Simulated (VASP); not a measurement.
# BaTiO3 (P4mm) in VASP: single point with r2SCAN

Aim: the single point of BaTiO3 with r2SCAN.

Program: VASP 6.6.1. These are calculated values, not measurements. Logs are shortened: lines on timing, memory, paths and dates and some standing lists are left out, and cuts for length are marked.

## Step 1: The cell of the first run

It takes space group P4mm (No. 99, tetragonal). Conventional cell: a = 3.974 Å, b = 3.974 Å, c = 3.991 Å, α = 90.00°, β = 90.00°, γ = 90.00°. Ba (site symmetry 4mm) has 12 O at 2.77 to 2.86 Å and 8 Ti at 3.41 to 3.49 Å within 3.7 Å. Within 2.5 Å of Ti (site symmetry 4mm) lie 6 O at 1.86 to 2.13 Å. Within 2.5 Å of O (site symmetry 4mm) lie 2 Ti at 1.86 to 2.13 Å. O (site symmetry 2mm) has 2 Ti at 1.99 Å within 2.6 Å.

## Step 2: Single point, r2SCAN

Input file POSCAR:

```
BaTiO3
1.0
    3.9738072800      0.0000000000      0.0000000000
    0.0000000000      3.9738072800      0.0000000000
    0.0000000000      0.0000000000      3.9907957300
Ba Ti O
1 1 3
Direct
    0.0000000000      0.0000000000      0.0000000000
    0.5000000000      0.5000000000      0.4820000000
    0.5000000000      0.5000000000      0.0160000000
    0.5000000000      0.0000000000      0.5150000000
    0.0000000000      0.5000000000      0.5150000000
```

Input file INCAR.step1:

```
SYSTEM = BaTiO3
PREC = Accurate
ENCUT = 1480
ISMEAR = 0
SIGMA = 0.0775
LREAL = .False.
LASPH = .True.
NELM = 120
NBANDS = 28
GGA = PE
ALGO = Normal
EDIFF = 1E-5
LWAVE = .True.
LCHARG = .False.
GGA_COMPAT = .False.
```

Input file INCAR.step2:

```
SYSTEM = BaTiO3
PREC = Accurate
ENCUT = 1480
EDIFF = 1E-6
ISMEAR = 0
SIGMA = 0.0775
LREAL = .False.
LASPH = .True.
NELM = 120
ALGO = Normal
ISIF = 2
LWAVE = .False.
LCHARG = .False.
METAGGA = R2SCAN
LMIXTAU = .True.
NBANDS = 28
ISTART = 1
GGA_COMPAT = .False.
```

Input file KPOINTS:

```
Automatic mesh
0
Gamma
  7 7 7
  0 0 0
```

Potentials or basis: VASP PAW PBE potentials, release 64 (Ba_sv, Ti_sv, O_h).

Started as:

```bash
$ cat potpaw_PBE.64/Ba_sv/POTCAR potpaw_PBE.64/Ti_sv/POTCAR potpaw_PBE.64/O_h/POTCAR > POTCAR
$ cp INCAR.step1 INCAR
$ mpirun -np 1 vasp_std > vasp.out
$ cp INCAR.step2 INCAR
$ mpirun -np 1 vasp_std > vasp.out
```

OUTCAR:

```text
SYSTEM = BaTiO3
   PREC = Accurate
   ENCUT = 1480
   EDIFF = 1E-6
   ISMEAR = 0
   LREAL = .False.
   LASPH = .True.
   NELM = 120
   ISIF = 2
   METAGGA = R2SCAN
   ISTART = 1

 ion  position               nearest neighbor table
   1  0.000  0.000  0.000-   4 2.77   5 2.77   5 2.77   4 2.77   3 2.81   3 2.81   3 2.81   3 2.81
                             4 2.86   5 2.86   5 2.86   4 2.86   2 3.41   2 3.41   2 3.41   2 3.41
   2  0.500  0.500  0.482-   3 1.86   4 1.99   5 1.99   4 1.99   5 1.99   3 2.13   1 3.41   1 3.41
                             1 3.41   1 3.41   1 3.49   1 3.49   1 3.49   1 3.49
   3  0.500  0.500  0.016-   2 1.86   2 2.13   1 2.81   1 2.81   1 2.81   1 2.81
   4  0.500  0.000  0.515-   2 1.99   2 1.99   1 2.77   1 2.77   1 2.86   1 2.86
   5  0.000  0.500  0.515-   2 1.99   2 1.99   1 2.77   1 2.77   1 2.86   1 2.86

  LATTYP: Found a simple tetragonal cell.
 ALAT       =     3.9738072800
 C/A-ratio  =     1.0042751067

  Lattice vectors:

 A1 = (   3.9738072800,   0.0000000000,   0.0000000000)
 A2 = (   0.0000000000,   3.9738072800,   0.0000000000)
 A3 = (   0.0000000000,   0.0000000000,   3.9907957300)

Analysis of symmetry for initial positions (statically):
=====================================================================
 Subroutine PRICEL returns:
 Original cell was already a primitive cell.

 Routine SETGRP: Setting up the symmetry group for a
 simple tetragonal supercell.

 Subroutine GETGRP returns: Found  8 space group operations
 (whereof  8 operations were pure point group operations)
 out of a pool of 16 trial point group operations.

The static configuration has the point symmetry C_4v.

Analysis of symmetry for dynamics (positions and initial velocities):
=====================================================================
 Subroutine PRICEL returns:
 Original cell was already a primitive cell.

 Routine SETGRP: Setting up the symmetry group for a
 simple tetragonal supercell.

 Subroutine GETGRP returns: Found  8 space group operations
 (whereof  8 operations were pure point group operations)
 out of a pool of 16 trial point group operations.

The dynamic configuration has the point symmetry C_4v.

 Subroutine INISYM returns: Found  8 space group operations
 (whereof  8 operations are pure point group operations),
 and found     1 'primitive' translations

[... 101 lines left out ...]
   LREAL  =      F    real-space projection
   EDIFFG = 0.1E-04   stopping-criterion for IOM
   NSW    =      0    number of steps for IOM
   IBRION =     -1    ionic relax: 0-MD 1-quasi-New 2-CG
   NFREE  =      0    steps in history (QN), initial steepest desc. (CG)
   ISIF   =      2    stress and relaxation
   ISYM   =      2    0-nonsym 1-usesym 2-fastsym
   POTIM  = 0.5000    time-step for ionic-motion
   TEBEG  =    0.0;   TEEND  =   0.0 temperature during run
   PSTRESS=    0.0 pullay stress
   NELECT =      40.0000    total number of electrons
   NUPDOWN=      -1.0000    fix difference up-down
   EMIN   =  10.00;   EMAX   =-10.00  energy-range for DOS
   EFERMI =   0.00;   METHOD = LEGACY
   ISMEAR =     0;   SIGMA  =   0.08  broadening in eV -4-tet -1-fermi 0-gaus
   EFERMI_NEDOS =   21; number of points for ismear=-14 and -15
   IALGO  =     38    algorithm
   IMIX   =      4    mixing-type and parameters
     AMIX     =   0.40;   BMIX     =  1.00
     AMIX_MAG =   1.60;   BMIX_MAG =  1.00
  volume/ion in A,a.u.               =      12.60        85.05
  Fermi-wavevector in a.u.,A,eV,Ry     =   1.406923  2.658700 26.931828  1.979434
  Thomas-Fermi vector in A             =   2.529235
   LORBIT       =      0    0 simple, 1 ext, 2 COOP (PROOUT), +10 PAW based schemes
   METAGGA = R2SCAN    functional components
   LHFCALC =     F    Hartree Fock is set to
   AEXX    =    0.0000 exact exchange contribution
   IVDW    =     0    specifies the selected vdW correction
   LEPSILON=     F    determine dielectric tensor
   LRPA    =     F    only Hartree local field effects (RPA)
 non-spin polarized calculation
 Gauss-broadening in eV      SIGMA  =   0.08
  energy-cutoff  :     1480.00
  volume of cell :       63.02
 maximum number of plane-waves:      8217
 NGX is ok and might be reduce to    50

 number of electron      39.9999999 magnetization

 Free energy of the ion-electron system (eV)
  ---------------------------------------------------
  ext. energy  EPLUGINS =         0.00000000
  ---------------------------------------------------
  free energy    TOTEN  =       -74.26224693 eV

  energy without entropy =      -74.26224693  energy(sigma->0) =      -74.26224693

 E-fermi :   4.3972     XC(G=0): -12.0153

 val. band max:        3.9712136111   @ k =   0.4286   0.4286   0.4286
 cond. band min:       6.2995142797   @ k =   0.0000   0.0000   0.0000
 fundamental gap:      2.3283006686
 Fermi energy:         4.3972061764

 k-point     1 :       0.0000    0.0000    0.0000
  band No.  band energies     occupation
      1     -54.6545      2.00000
      2     -29.8735      2.00000
      3     -29.8230      2.00000
      4     -29.8230      2.00000
      5     -21.4181      2.00000
      6     -13.8733      2.00000
[... 733 lines left out ...]
     27      13.2941      0.00000
     28      13.7031      0.00000

 [... further k-points ...]

------------------------ aborting loop because EDIFF is reached ----------------------------------------

  FORCE on cell =-STRESS in cart. coord.  units (eV):
  Direction    XX          YY          ZZ          XY          YZ          ZX
  --------------------------------------------------------------------------------------
  -------------------------------------------------------------------------------------
  Total        1.8204878      1.8204878      2.4466524      0.0000000      0.0000000      0.0000000
  in kB       46.2833995     46.2833995     62.2027730      0.0000000      0.0000000      0.0000000
  external PRESSURE =      51.5898573 kB  Pullay stress =       0.0000000 kB

 VOLUME and BASIS-vectors are now :
 -----------------------------------------------------------------------------
  energy-cutoff  :     1480.00
  volume of cell :       63.02
      direct lattice vectors                 reciprocal lattice vectors
     3.973807280  0.000000000  0.000000000     0.251647835  0.000000000  0.000000000
     0.000000000  3.973807280  0.000000000     0.000000000  0.251647835  0.000000000
     0.000000000  0.000000000  3.990795730     0.000000000  0.000000000  0.250576594

 POSITION                                       TOTAL-FORCE (eV/Angst)
 -----------------------------------------------------------------------------------
      0.00000      0.00000      0.00000         0.000000     -0.000000     -0.052232
      1.98690      1.98690      1.92356        -0.000000     -0.000000      0.227893
      1.98690      1.98690      0.06385         0.000000     -0.000000      0.207698
      1.98690      0.00000      2.05526         0.000000      0.000000     -0.191679
      0.00000      1.98690      2.05526         0.000000      0.000000     -0.191679
 -----------------------------------------------------------------------------------
    total drift:                                0.000000     -0.000000      0.002173

  FREE ENERGIE OF THE ION-ELECTRON SYSTEM (eV)
  ---------------------------------------------------
  free  energy   TOTEN  =       -74.2622469272 eV

  energy  without entropy=      -74.2622469272  energy(sigma->0) =      -74.26224693
```

OUTCAR.step1:

```text
SYSTEM = BaTiO3
   PREC = Accurate
   ENCUT = 1480
   ISMEAR = 0
   LREAL = .False.
   LASPH = .True.
[... 980 lines left out ...]
      1.98690      1.98690      0.06385         0.000000      0.000000      0.177360
      1.98690      0.00000      2.05526        -0.000000      0.000000     -0.148724
      0.00000      1.98690      2.05526        -0.000000     -0.000000     -0.148724
 -----------------------------------------------------------------------------------
    total drift:                                0.000000     -0.000000      0.000587

  FREE ENERGIE OF THE ION-ELECTRON SYSTEM (eV)
  ---------------------------------------------------
  free  energy   TOTEN  =       -39.9610885088 eV

  energy  without entropy=      -39.9610885088  energy(sigma->0) =      -39.96108851
```

OSZICAR.step1:

```text
N       E                     dE             d eps       ncg     rms          rms(c)
DAV:   1     0.701358148068E+03    0.70136E+03   -0.38216E+04  2240   0.338E+03
DAV:   2     0.811292352812E+02   -0.62023E+03   -0.59290E+03  2312   0.682E+02
DAV:   3    -0.415318865468E+02   -0.12266E+03   -0.11547E+03  3256   0.221E+02
DAV:   4    -0.503173542330E+02   -0.87855E+01   -0.87502E+01  2972   0.575E+01
DAV:   5    -0.506857966967E+02   -0.36844E+00   -0.36810E+00  3532   0.113E+01    0.239E+01
DAV:   6    -0.400193664688E+02    0.10666E+02   -0.55411E+01  3340   0.678E+01    0.995E+00
DAV:   7    -0.400957792078E+02   -0.76413E-01   -0.10313E+01  3092   0.230E+01    0.710E+00
DAV:   8    -0.399505696887E+02    0.14521E+00   -0.73273E-01  2776   0.741E+00    0.370E+00
DAV:   9    -0.399828229898E+02   -0.32253E-01   -0.34073E-01  3320   0.527E+00    0.146E+00
DAV:  10    -0.399653830006E+02    0.17440E-01   -0.12440E-01  2664   0.374E+00    0.654E-01
DAV:  11    -0.399612361251E+02    0.41469E-02   -0.14400E-02  3060   0.802E-01    0.202E-01
DAV:  12    -0.399611222929E+02    0.11383E-03   -0.18559E-03  2868   0.355E-01    0.617E-02
DAV:  13    -0.399610816952E+02    0.40598E-04   -0.41722E-04  2776   0.220E-01    0.318E-02
DAV:  14    -0.399610941601E+02   -0.12465E-04   -0.13657E-04  3080   0.983E-02    0.246E-02
DAV:  15    -0.399610885088E+02    0.56513E-05   -0.43337E-05  2168   0.687E-02
   1 F= -.39961089E+02 E0= -.39961089E+02  d E =-.211400E-13
```

Run time: 11 min. Hardware: 1 thread of AMD EPYC 9R45 (Zen 5), shared host; peak memory 0.6 GiB.

Results:

| Item | Value |
| --- | --- |
| Free energy | -74.2622 eV |
| Pressure | 5.2 GPa |
| Largest force | 0.228 eV/Å |
| Band gap on the k mesh | 2.33 eV (least direct gap 2.54 eV) |

Forces in eV/Å, atoms in the order of the input:
```
Ba   0.000  0.000 -0.052
Ti   0.000  0.000  0.228
O    0.000  0.000  0.208
O    0.000  0.000 -0.192
O    0.000  0.000 -0.192
```

Stress tensor (GPa, compression positive):
```
4.63 0.00 0.00
0.00 4.63 0.00
0.00 0.00 6.22
```

Levels at points of the mesh, in eV from the valence-band top:
```tsv
k point	band 17	band 18	band 19	band 20	band 21	band 22	band 23	band 24
(0.00, 0.00, 0.00)	-1.11	-0.26	-0.21	-0.21	2.33	2.62	2.62	4.52
```

Caveat: the cell stands under pressure; the PAW data sets were made with another functional, which shifts forces and pressure a little; spin-orbit coupling is left out, which moves the levels of the heavy elements. r2SCAN opens gaps a little over a GGA but as a rule still falls short of measured ones.
